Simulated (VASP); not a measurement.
# SiC in VASP: single point with PBE+D3(BJ)

Aim: the single point of SiC with PBE+D3(BJ).

Program: VASP 6.6.1. These are calculated values, not measurements. Logs are shortened: lines on timing, memory, paths and dates and some standing lists are left out, and cuts for length are marked.

### 1 The cell of the first run

The cell holds a slab with vacuum, 2 atoms: a = 3.149 Å, b = 3.149 Å, c = 18.200 Å, α = 90.00°, β = 90.00°, γ = 120.00°.

### 2 Single point, PBE+D3(BJ)

File INCAR:

```
  PREC = Accurate
  ENCUT = 520
  EDIFF = 1E-6
  ISMEAR = 0
  SIGMA = 0.04
  LREAL = False
  LASPH = True
  NELM = 120
  ALGO = Normal
  ISIF = 2
  LWAVE = False
  LCHARG = False
  LDIPOL = True
  IDIPOL = 3
  DIPOL = 0.5 0.5 0.608
  GGA = PE
  IVDW = 12
  NBANDS = 11
  GGA_COMPAT = False
  NELMDL = -8
```

File KPOINTS:

```
Automatic mesh
0
Gamma
  12 12 1
```

File POSCAR:

```
SiC
1.0
    3.1488880277      0.0000000000      0.0000000000
   -1.5744440138      2.7270170256      0.0000000000
    0.0000000000      0.0000000000     18.2000000000
Si C
1 1
Direct
    0.3333333333      0.6666666667      0.6082126761
    0.6666666667      0.3333333333      0.6085073856
```

Potentials or basis: VASP PAW PBE potentials, release 64 (Si, C).

Run with:

```bash
$ cat potpaw_PBE.64/Si/POTCAR potpaw_PBE.64/C/POTCAR > POTCAR
$ mpirun -np 1 vasp_std > vasp.out
```

OUTCAR:

```text
PREC = Accurate
   ENCUT = 520
   EDIFF = 1E-6
   ISMEAR = 0
   LREAL = False
   LASPH = True
   NELM = 120
   ISIF = 2
   GGA = PE
   IVDW = 12
   NELMDL = -8
 IVDW          = 12

 ion  position               nearest neighbor table
   1  0.333  0.667  0.608-   2 1.82   2 1.82   2 1.82
   2  0.667  0.333  0.609-   1 1.82   1 1.82   1 1.82

  LATTYP: Found a hexagonal cell.
 ALAT       =     3.1488880277
 C/A-ratio  =     5.7798180945

  Lattice vectors:

 A1 = (   3.1488880277,   0.0000000000,   0.0000000000)
 A2 = (  -1.5744440138,   2.7270170256,   0.0000000000)
 A3 = (   0.0000000000,   0.0000000000,  18.2000000000)

Analysis of symmetry for initial positions (statically):
=====================================================================
 Subroutine PRICEL returns:
 Original cell was already a primitive cell.

 Routine SETGRP: Setting up the symmetry group for a
 hexagonal supercell.

 Subroutine GETGRP returns: Found  6 space group operations
 (whereof  6 operations were pure point group operations)
 out of a pool of 24 trial point group operations.

The static configuration has the point symmetry C_3v.

Analysis of symmetry for dynamics (positions and initial velocities):
=====================================================================
 Subroutine PRICEL returns:
 Original cell was already a primitive cell.

 Routine SETGRP: Setting up the symmetry group for a
 hexagonal supercell.

 Subroutine GETGRP returns: Found  6 space group operations
 (whereof  6 operations were pure point group operations)
 out of a pool of 24 trial point group operations.

The dynamic configuration has the point symmetry C_3v.

 Subroutine INISYM returns: Found  6 space group operations
 (whereof  6 operations are pure point group operations),
 and found     1 'primitive' translations

----------------------------------------------------------------------------------------

                                     Primitive cell

  volume of cell :     156.2847

  direct lattice vectors                    reciprocal lattice vectors
     3.148888028  0.000000000  0.000000000     0.317572423  0.183350524  0.000000000
    -1.574444014  2.727017026  0.000000000     0.000000000  0.366701048  0.000000000
     0.000000000  0.000000000 18.200000000     0.000000000  0.000000000  0.054945055

  length of vectors
     3.148888028  3.148888028 18.200000000     0.366701048  0.366701048  0.054945055

  position of ions in fractional coordinates (direct lattice)
     0.333333333  0.666666667  0.608212676
     0.666666667  0.333333333  0.608507386

  ion indices of the primitive-cell ions
   primitive index   ion index
                 1           1
                 2           2

----------------------------------------------------------------------------------------

 KPOINTS: Automatic mesh

Automatic generation of k-mesh.
 Grid dimensions read from file:
 generate k-points for:   12   12    1

 Generating k-lattice:

  Cartesian coordinates                     Fractional coordinates (reciprocal lattice)
     0.026464369  0.015279210  0.000000000     0.083333333  0.000000000  0.000000000
     0.000000000  0.030558421  0.000000000     0.000000000  0.083333333  0.000000000
     0.000000000  0.000000000  0.054945055     0.000000000  0.000000000  1.000000000

  Length of vectors
     0.030558421  0.030558421  0.054945055

  Shift w.r.t. Gamma in fractional coordinates (k-lattice)
     0.000000000  0.000000000  0.000000000

 Subroutine IBZKPT returns following result:
 ===========================================

 Found     19 irreducible k-points:

 Following reciprocal coordinates:
            Coordinates               Weight
  0.000000  0.000000  0.000000      1.000000
  0.083333 -0.000000  0.000000      6.000000
  0.166667 -0.000000  0.000000      6.000000
  0.250000  0.000000  0.000000      6.000000
  0.333333  0.000000  0.000000      6.000000
  0.416667 -0.000000  0.000000      6.000000
[... 11 lines left out ...]
  0.333333  0.250000  0.000000     12.000000
  0.333333  0.333333  0.000000      2.000000
   k-points           NKPTS =     19   k-points in BZ     NKDIM =     19   number of bands    NBANDS=     11
   number of dos      NEDOS =    301   number of ions     NIONS =      2
   total plane-waves  NPLWV =  80640
   dimension x,y,z NGX =    24 NGY =   24 NGZ =  140
   dimension x,y,z NGXF=    48 NGYF=   48 NGZF=  280
   ions per type =               1   1
   NGX,Y,Z   is equivalent  to a cutoff of  12.67, 12.67, 12.79 a.u.
   NGXF,Y,Z  is equivalent  to a cutoff of  25.34, 25.34, 25.58 a.u.
 SYSTEM =  unknown system
   PREC   = accura    normal or accurate (medium, high low for compatibility)
   ISTART =      0    job   : 0-new  1-cont  2-samecut
   ICHARG =      2    charge: 1-file 2-atom 10-const
   ISPIN  =      1    spin polarized calculation?
   LNONCOLLINEAR =      F non collinear calculations
   LSORBIT =      F    spin-orbit coupling
   LASPH  =      T    aspherical Exc in radial PAW
   ENCUT  =  520.0 eV  38.22 Ry    6.18 a.u.   5.85  5.85 33.84*2*pi/ulx,y,z
   NELM   =    120;   NELMIN=  2; NELMDL= -8     # of ELM steps
   EDIFF  = 0.1E-05   stopping-criterion for ELM
   LREAL  =      F    real-space projection
   EDIFFG = 0.1E-04   stopping-criterion for IOM
   NSW    =      0    number of steps for IOM
   IBRION =     -1    ionic relax: 0-MD 1-quasi-New 2-CG
   NFREE  =      0    steps in history (QN), initial steepest desc. (CG)
   ISIF   =      2    stress and relaxation
   ISYM   =      2    0-nonsym 1-usesym 2-fastsym
   POTIM  = 0.5000    time-step for ionic-motion
   TEBEG  =    0.0;   TEEND  =   0.0 temperature during run
   PSTRESS=    0.0 pullay stress
   NELECT =       8.0000    total number of electrons
   NUPDOWN=      -1.0000    fix difference up-down
   EMIN   =  10.00;   EMAX   =-10.00  energy-range for DOS
   EFERMI =   0.00;   METHOD = LEGACY
   ISMEAR =     0;   SIGMA  =   0.04  broadening in eV -4-tet -1-fermi 0-gaus
   EFERMI_NEDOS =   21; number of points for ismear=-14 and -15
   IALGO  =     38    algorithm
   IMIX   =      4    mixing-type and parameters
     AMIX     =   0.40;   BMIX     =  1.00
     AMIX_MAG =   1.60;   BMIX_MAG =  1.00
  volume/ion in A,a.u.               =      78.14       527.33
  Fermi-wavevector in a.u.,A,eV,Ry     =   0.607854  1.148678  5.027170  0.369487
  Thomas-Fermi vector in A             =   1.662469
   LORBIT       =      0    0 simple, 1 ext, 2 COOP (PROOUT), +10 PAW based schemes
   GGA     = PE    functional components
   LHFCALC =     F    Hartree Fock is set to
   AEXX    =    0.0000 exact exchange contribution
   IVDW    =    12    specifies the selected vdW correction
   LEPSILON=     F    determine dielectric tensor
   LRPA    =     F    only Hartree local field effects (RPA)
 non-spin polarized calculation
 Gauss-broadening in eV      SIGMA  =   0.04
  energy-cutoff  :      520.00
  volume of cell :      156.28
 maximum number of plane-waves:      4230
 NGX is ok and might be reduce to    24
   NGX = 11   NGY = 11   NGZ = 67

 dipolmoment           0.000000      0.000000     -0.000000 electrons x Angstroem

 number of electron       8.0000001 magnetization

 dipolmoment           0.000000      0.000000      0.001205 electrons x Angstroem

 Free energy of the ion-electron system (eV)
  ---------------------------------------------------
  ext. energy  EPLUGINS =         0.00000000
  ---------------------------------------------------
  free energy    TOTEN  =       -14.02046808 eV

  energy without entropy =      -14.02046808  energy(sigma->0) =      -14.02046808

 E-fermi :  -3.0721     XC(G=0):  -2.3741

 val. band max:       -3.2725433782   @ k =   0.3333   0.3333   0.0000
 cond. band min:      -0.8826990834   @ k =   0.3333   0.3333   0.0000
 fundamental gap:      2.3898442949
 Fermi energy:        -3.0720678162

 k-point     1 :       0.0000    0.0000    0.0000
  band No.  band energies     occupation
      1     -16.7603      2.00000
      2      -6.8995      2.00000
      3      -4.6755      2.00000
      4      -4.6755      2.00000
      5      -0.3101      0.00000
      6       1.4870      0.00000
      7       1.7709      0.00000
      8       2.5156      0.00000
      9       3.1193      0.00000
     10       3.8683      0.00000
     11       3.8683      0.00000

 k-point     2 :       0.0833   -0.0000    0.0000
  band No.  band energies     occupation
      1     -16.6505      2.00000
      2      -6.7844      2.00000
      3      -5.1824      2.00000
      4      -4.8077      2.00000
      5      -0.1042      0.00000
      6       1.6092      0.00000
      7       1.9261      0.00000
      8       2.6822      0.00000
      9       3.2180      0.00000
     10       3.6404      0.00000
     11       4.2181      0.00000

 k-point     3 :       0.1667   -0.0000    0.0000
  band No.  band energies     occupation
      1     -16.3249      2.00000
      2      -6.4427      2.00000
      3      -6.3776      2.00000
      4      -5.1349      2.00000
      5       0.3338      0.00000
      6       1.9396      0.00000
      7       2.2570      0.00000
      8       2.7135      0.00000
      9       3.3757      0.00000
     10       3.7134      0.00000
     11       4.5265      0.00000

 k-point     4 :       0.2500    0.0000    0.0000
  band No.  band energies     occupation
      1     -15.7974      2.00000
      2      -7.8245      2.00000
      3      -5.8885      2.00000
      4      -5.5217      2.00000
      5       0.6932      0.00000
      6       2.0204      0.00000
      7       2.2173      0.00000
      8       3.1933      0.00000
      9       3.2146      0.00000
     10       4.4369      0.00000
     11       4.6889      0.00000

 k-point     5 :       0.3333    0.0000    0.0000
  band No.  band energies     occupation
      1     -15.1043      2.00000
      2      -9.2691      2.00000
      3      -5.8588      2.00000
      4      -5.1603      2.00000
      5       0.6043      0.00000
      6       0.9484      0.00000
      7       2.7130      0.00000
      8       3.8739      0.00000
      9       4.1569      0.00000
     10       5.3829      0.00000
     11       5.5029      0.00000
[... 141 lines left out ...]
 k-point    16 :       0.4167    0.1667    0.0000
  band No.  band energies     occupation
      1     -13.7250      2.00000
      2     -10.8368      2.00000
      3      -7.5169      2.00000
      4      -3.6913      2.00000
      5      -0.7784      0.00000
      6       2.0162      0.00000
      7       4.7523      0.00000
      8       4.7872      0.00000
      9       6.1649      0.00000
     10       6.9702      0.00000
     11       7.2232      0.00000

 k-point    17 :       0.2500    0.2500    0.0000
  band No.  band energies     occupation
      1     -14.1500      2.00000
      2      -9.9802      2.00000
      3      -7.8707      2.00000
      4      -4.1403      2.00000
      5      -0.0441      0.00000
      6       2.7724      0.00000
      7       4.0531      0.00000
      8       4.4011      0.00000
      9       5.4789      0.00000
     10       5.6505      0.00000
     11       6.0635      0.00000

 k-point    18 :       0.3333    0.2500    0.0000
  band No.  band energies     occupation
      1     -13.5993      2.00000
      2     -10.5375      2.00000
      3      -8.3568      2.00000
      4      -3.5336      2.00000
      5      -0.6986      0.00000
      6       3.1682      0.00000
      7       3.9572      0.00000
      8       4.8507      0.00000
      9       6.5589      0.00000
     10       6.8481      0.00000
     11       7.2293      0.00000

 k-point    19 :       0.3333    0.3333    0.0000
  band No.  band energies     occupation
      1     -13.3805      2.00000
      2     -10.5580      2.00000
      3      -8.7950      2.00000
      4      -3.2725      2.00000
      5      -0.8827      0.00000
      6       3.5791      0.00000
      7       3.6542      0.00000
      8       5.2863      0.00000
      9       7.0418      0.00000
     10       7.9626      0.00000
     11       8.0569      0.00000

------------------------ aborting loop because EDIFF is reached ----------------------------------------

 vacuum level on the upper side and lower side of the slab       (xc-potential included)        -0.179        -0.205

 Edisp (eV)   -0.23813

 E8    (eV) :    -0.0946

  FORCE on cell =-STRESS in cart. coord.  units (eV):
  Direction    XX          YY          ZZ          XY          YZ          ZX
  --------------------------------------------------------------------------------------
  -------------------------------------------------------------------------------------
  Total      -2.05879    -2.05879    -0.00702    -0.00000     0.00000    -0.00000
  in kB     -21.10603   -21.10603    -0.07193    -0.00000     0.00000    -0.00000
  external pressure =      -14.09 kB  Pullay stress =        0.00 kB

 VOLUME and BASIS-vectors are now :
 -----------------------------------------------------------------------------
  energy-cutoff  :      520.00
  volume of cell :      156.28
      direct lattice vectors                 reciprocal lattice vectors
     3.148888028  0.000000000  0.000000000     0.317572423  0.183350524  0.000000000
    -1.574444014  2.727017026  0.000000000     0.000000000  0.366701048  0.000000000
     0.000000000  0.000000000 18.200000000     0.000000000  0.000000000  0.054945055

 POSITION                                       TOTAL-FORCE (eV/Angst)
 -----------------------------------------------------------------------------------
     -0.00000      1.81801     11.06947        -0.000000      0.000000      0.031233
      1.57444      0.90901     11.07483         0.000000     -0.000000     -0.031233
 -----------------------------------------------------------------------------------
    total drift:                               -0.000000      0.000000      0.000051

  FREE ENERGIE OF THE ION-ELECTRON SYSTEM (eV)
  ---------------------------------------------------
  free  energy   TOTEN  =       -14.2585962159 eV

  energy  without entropy=      -14.2585962159  energy(sigma->0) =      -14.25859622

 vacuum level on the upper side and lower side of the slab         1.675         1.648
```

Wall time 47 s (1 thread of Intel Xeon Platinum 8259CL at 2.50GHz (Skylake/Cascade Lake), shared host); peak memory 0.28 GiB.

Results:

* Free energy: -14.2586 eV
* Largest force: 0.031 eV/Å
* Band gap on the k mesh: 2.39 eV
* Dispersion energy per atom: -0.119 eV

Forces on the atoms (eV/Å):
```
Si   0.000  0.000  0.031
C    0.000  0.000 -0.031
```

Levels at points of the mesh, in eV from the valence-band top:
| k point | band 1 | band 2 | band 3 | band 4 | band 5 | band 6 | band 7 | band 8 | band 9 |
| --- | --- | --- | --- | --- | --- | --- | --- | --- | --- |
| (0.00, 0.00, 0.00) | -13.49 | -3.63 | -1.40 | -1.40 | 2.96 | 4.76 | 5.04 | 5.79 | 6.39 |
| (0.50, 0.00, 0.00) | -10.68 | -7.80 | -2.89 | -0.68 | 2.44 | 3.55 | 7.84 | 8.98 | 9.25 |
